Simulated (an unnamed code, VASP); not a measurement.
## Two plane-wave programs on Si

Contents of POSCAR:

```
Si
1.0
    0.0000000000      2.6404553288      2.6404553288
    2.6404553288      0.0000000000      2.6404553288
    2.6404553288      2.6404553288      0.0000000000
Si
2
Direct
    0.0000000000      0.0000000000      0.0000000000
    0.2500000000      0.2500000000      0.2500000000
```

The input INCAR.step1:

```
PREC     = Accurate       # precision mode
ENCUT    = 520            # plane-wave cutoff, eV
EDIFF    = 1E-5           # SCF threshold, eV
ISMEAR   = 0              # smearing method
SIGMA    = 0.01           # smearing width, eV
LREAL    = F              # projectors in reciprocal space
LASPH    = T              # aspherical terms in the spheres
NELM     = 80             # most SCF steps
ALGO     = Normal         # electronic algorithm
ISIF     = 2              # what is computed and relaxed
LWAVE    = T              # write WAVECAR
GGA      = PE             # functional
NBANDS   = 11             # bands
```

The input INCAR.step2:

```
PREC     = Accurate       # precision mode
ENCUT    = 520            # plane-wave cutoff, eV
EDIFF    = 1E-6           # SCF threshold, eV
ISMEAR   = 0              # smearing method
SIGMA    = 0.01           # smearing width, eV
LREAL    = F              # projectors in reciprocal space
LASPH    = T              # aspherical terms in the spheres
NELM     = 80             # most SCF steps
ALGO     = Normal         # electronic algorithm
ISIF     = 2              # what is computed and relaxed
LWAVE    = F              # write WAVECAR
LCHARG   = T              # write CHGCAR
GGA      = PE             # functional
LHFCALC  = T              # exact exchange
HFSCREEN = 0.2079         # screening, 1/A
PRECFOCK = Normal       
LELF     = T              # ELF
LVHAR    = T            
ISTART   = 1            
NBANDS   = 11             # bands
```

The input KPOINTS:

```
Automatic mesh
0
Gamma
  6 6 6
```

Input for the unnamed code:

```yaml
crystal:
  lattice:
    - [0.0, 2.6404553288, 2.6404553288]
    - [2.6404553288, 0.0, 2.6404553288]
    - [2.6404553288, 2.6404553288, 0.0]
  atoms:
    - { symbol: Si, position: [0.0, 0.0, 0.0] }
    - { symbol: Si, position: [0.25, 0.25, 0.25] }
kpoints:
  mp_grid: { grid: [6, 6, 6] }
  band_path:
    path:
      - [0.0, 0.0, 0.0]
      - [0.5, 0.0, 0.5]
      - [0.625, 0.25, 0.625]
      - [0.375, 0.375, 0.75]
      - [0.5, 0.5, 0.5]
      - [0.5, 0.25, 0.75]
      - [0.0, 0.427083, 0.427083]
    npoints: 1
hamiltonian:
  xc: hse06
scf:
  occupations: { method: fixed }
  n_extra_bands: 4
output:
  forces: true
  stress: true
  eigenvalues: true
```

Change from the starting cell: hydrostatic strain -3.0%.

Alike in both runs: task single point; functional HSE06; k mesh 6 × 6 × 6; no spin polarisation.

```csv
,VASP,unnamed code
version,VASP 6.6.1,unnamed code
potentials or method,"VASP PAW PBE potentials, release 64 (Si)","plane waves, PAW"
plane-wave cutoff (eV),520,420
occupations,"gaussian, width 0.01 eV",fixed
valence electrons in the cell,8,8
```

The unnamed code gave:

| Property | Result |
| --- | --- |
| gap on the k mesh at the Fermi level (eV) | 1.10 |
| pressure (GPa) | 10.6 |

Q: Estimate VASP's values.

A: gap on the k mesh at the Fermi level (eV): 1.11; pressure (GPa): 10.2.

The unnamed code's warnings: stress exchange threshold loose, stress scf threshold loose.

Cost of the runs:

- unnamed code: 19 s of wall time on 4 threads of an Intel Xeon at 2.7 GHz, started by `dft run input.yaml --threads 4 --pin off --max-ram 4608MiB --backend cpu --events-out ev --progress --plain --runs-dir out`.

Each time is that of a single run on a shared host, so it is rough. A time includes anything else that the run computed. The unnamed code was a development build.
